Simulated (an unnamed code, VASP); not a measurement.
## AlN: VASP beside the unnamed code

```xyz
4
Lattice="3.0886 0.0000 -0.1544 -1.5443 2.6748 0.0772 -0.2472 0.0000 4.9436" Properties=species:S:1:pos:R:3 pbc="T T T"
Al   -0.0004    1.7832    0.0075
Al    1.4203    0.8916    2.4021
N    -0.0948    1.7832    1.8958
N     1.3259    0.8916    4.2903
```

Change from the starting cell: engineering shear strain xz -0.1000, normal strain along z +0.0000.

Alike in both runs: task relaxation of the atoms; functional LDA; k mesh 9 × 9 × 6; occupations gaussian, width 0.05 eV; no spin polarisation.

```csv
,VASP,unnamed code
version,VASP 6.6.1,unnamed code
potentials or method,"VASP PAW LDA potentials, release 64 (Al, N)","scalar-relativistic, plane waves, PAW"
plane-wave cutoff (eV),520,520
valence electrons in the cell,16,16
```

|  | VASP | unnamed code | unnamed code less VASP |
| --- | --- | --- | --- |
| gap on the k mesh at the Fermi level, each at its own relaxed structure (eV) | 4.09 | 4.08 | -0.005 |

The unnamed code warns that its potentials were made for another functional, while VASP's fit it. LDA's correlation is that of Perdew and Zunger in VASP and of Perdew and Wang (1992) in the unnamed code. The unnamed code's warnings: stress scf threshold loose.

Time and hardware:

- unnamed code: 28 s of wall time on 1 thread of an Intel Xeon Platinum 8259CL (Skylake/Cascade Lake), started by `dft run input.yaml --threads 1 --pin off --max-ram 2048MiB --backend cpu --events-out ev --progress --plain --runs-dir out`.

Each run was timed once on a shared host, so it is rough. The unnamed code's time covers its whole relaxation, of 4 steps. The unnamed code was a development build. These times show the scale of the cost.
